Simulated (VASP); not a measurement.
Rh: single point with PBE

Crystal: Rh.

```
Rh
1.0
     4.33755    0.00000    0.00000
    -2.16877    3.75642    0.00000
     0.00000    0.00000    2.65766
Rh
3
Direct
  0.00000 0.00000 0.00000
  0.33333 0.66667 0.50000
  0.66667 0.33333 0.50000
```

This isn't the form of Rh at room conditions, which is fcc.

```yaml
Program: VASP 6.6.1
Task: single point
Functional: PBE
Potentials_or_basis: VASP PAW PBE potentials, release 64 (Rh_pv)
Cutoff: 520 eV
k_mesh: 12 × 12 × 18
Occupations: gaussian, width 0.1 eV
Spin: no spin polarisation
Dipole_correction: no
Further_INCAR_settings: ALGO = Fast; EDIFF = 1e-07; NBANDS = 30
```

The pressure is 0.1 GPa and the band gap on the k mesh is zero (an odd number of electrons rules out a gap without spin polarisation).

Stress tensor (GPa, compression positive):
```
0.13 0.00 0.00
0.00 0.13 0.00
0.00 0.00 0.02
```

Levels at points of the mesh, in eV from the Fermi level:
```csv
k point,band 20,band 21,band 22,band 23,band 24,band 25,band 26,band 27
"(0.00, 0.00, 0.00)",-1.56,-1.56,-1.49,-1.49,0.73,0.73,8.26,8.26
"(0.50, 0.00, 0.00)",-1.31,-0.23,0.07,0.10,0.13,0.40,0.79,1.17
"(0.00, 0.00, 0.50)",-0.04,-0.04,0.34,0.34,1.47,2.71,3.55,9.57
"(0.50, 0.00, 0.50)",-0.78,-0.39,0.13,0.50,1.10,2.92,3.54,7.08
```

Wall time 73 s on 1 thread of Intel(R) Xeon(R) 6975P-C (Granite Rapids), on a shared host, peak memory 0.28 GiB.
